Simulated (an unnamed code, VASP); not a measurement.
# One calculation of Ba3Si2, two programs

```
Ba Si
1.0
     2.87276    1.65859    5.84778
    -2.87276    1.65859    5.84778
     0.00000   -3.31718    5.84778
Ba Si
3 2
Direct
  0.00000 0.00000 0.00000
  0.23285 0.23285 0.23285
  0.76715 0.76715 0.76715
  0.42966 0.42966 0.42966
  0.57034 0.57034 0.57034
```

Alike in both runs: functional PBE; k mesh 6 × 6 × 6; occupations gaussian, width 0.1 eV; no spin polarisation.

The unnamed code relaxed the structure, and its values are those at the end. VASP's run is a single point on that final structure, the one shown.

|  | VASP | unnamed code |
| --- | --- | --- |
| version | VASP 6.6.1 | unnamed code |
| potentials or method | VASP PAW PBE potentials, release 64 (Ba_sv, Si) | scalar-relativistic, plane waves, PAW |
| plane-wave cutoff (eV) | 520 | 420 |
| valence electrons in the cell | 38 | 38 |

VASP gave:

- gap on the k mesh at the Fermi level (eV): none
- pressure (GPa): 0.5
- rms of the force components (eV/Å): 0.019

What did the unnamed code give for the same quantities?

gap on the k mesh at the Fermi level (eV): none; pressure (GPa): -0.1; rms of the force components (eV/Å): 0.006.

A gap of «none» marks a metal or a gap that the smearing closes. The functional is the same, so the differences come from potentials, cutoffs and numerics.

Neither program's run includes spin-orbit coupling.

How long it took:

|  | unnamed code | VASP |
| --- | --- | --- |
| wall time | 119 s | not given |
| run on | 1 thread | 1 core |
| processor | Intel Xeon 6975P-C (Granite Rapids) | virtual AMD Turin |
| launch command | `dft run input.yaml --threads 1 --pin off --max-ram 2560MiB --backend cpu --events-out ev --progress --plain --runs-dir out` | `mpirun -np 1 vasp_std > vasp.out` |

Each time is that of a single run on a shared host, so it is rough. The unnamed code's time covers its whole relaxation, of 26 steps. The unnamed code was a development build. These times show the scale of the cost.
